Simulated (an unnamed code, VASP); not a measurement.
# Two plane-wave programs on AlZnC2N2

```xyz
6
Lattice="3.0743 0.0514 0.0918 1.4794 2.6626 -0.4257 1.2517 -0.8248 10.2685" Properties=species:S:1:pos:R:3 pbc="T T T"
Al    2.9027    0.9446    4.9673
Zn    0.0000    0.0000    0.0000
C     2.7966    1.4968    8.0107
C     3.0087    0.3924    1.9238
N     2.8376    1.2851    6.8599
N     2.9678    0.6042    3.0746
```

Alike in both runs: functional PBE; k mesh 4 × 4 × 2; occupations gaussian, width 0.1 eV; no spin polarisation.

The unnamed code relaxed the structure, and its values are those at the end. VASP's run is a single point on that final structure, the one shown.

```csv
,VASP,unnamed code
version,VASP 6.6.1,unnamed code
potentials or method,"VASP PAW PBE potentials, release 64 (Al, Zn, C, N)","scalar-relativistic, plane waves, PAW"
plane-wave cutoff (eV),520,420
valence electrons in the cell,33,33
```

The unnamed code gave:

* gap on the k mesh at the Fermi level (eV): none
* pressure (GPa): 0.0
* rms of the force components (eV/Å): 0.003

**Question.** What did VASP give for the same quantities?

**Answer.** gap on the k mesh at the Fermi level (eV): none; pressure (GPa): 0.6; rms of the force components (eV/Å): 0.167.

A gap of «none» marks a metal or a gap that the smearing closes. With one functional, cell and mesh, what is left measures potentials, basis and numerics.

The k mesh is coarse, so the values compare programs but aren't converged. Noted on VASP's run: the standard files for N, O and F lose accuracy on very short bonds.

Run times:

|  | unnamed code | VASP |
| --- | --- | --- |
| wall time | 87 s | not given |
| run on | 1 thread | 1 core |
| processor | AMD EPYC 7B13 (Zen 3) | Intel Xeon 6975P-C (Granite Rapids) |
| launch command | `dft run input.yaml --threads 1 --pin off --max-ram 2560MiB --backend cpu --events-out ev --progress --plain --runs-dir out` | `mpirun -np 1 vasp_std > vasp.out` |

Each time is that of a single run on a host shared with other jobs, which can slow it. The unnamed code's time covers its whole relaxation, of 20 steps. The unnamed code was a development build. These times show the scale of the cost.
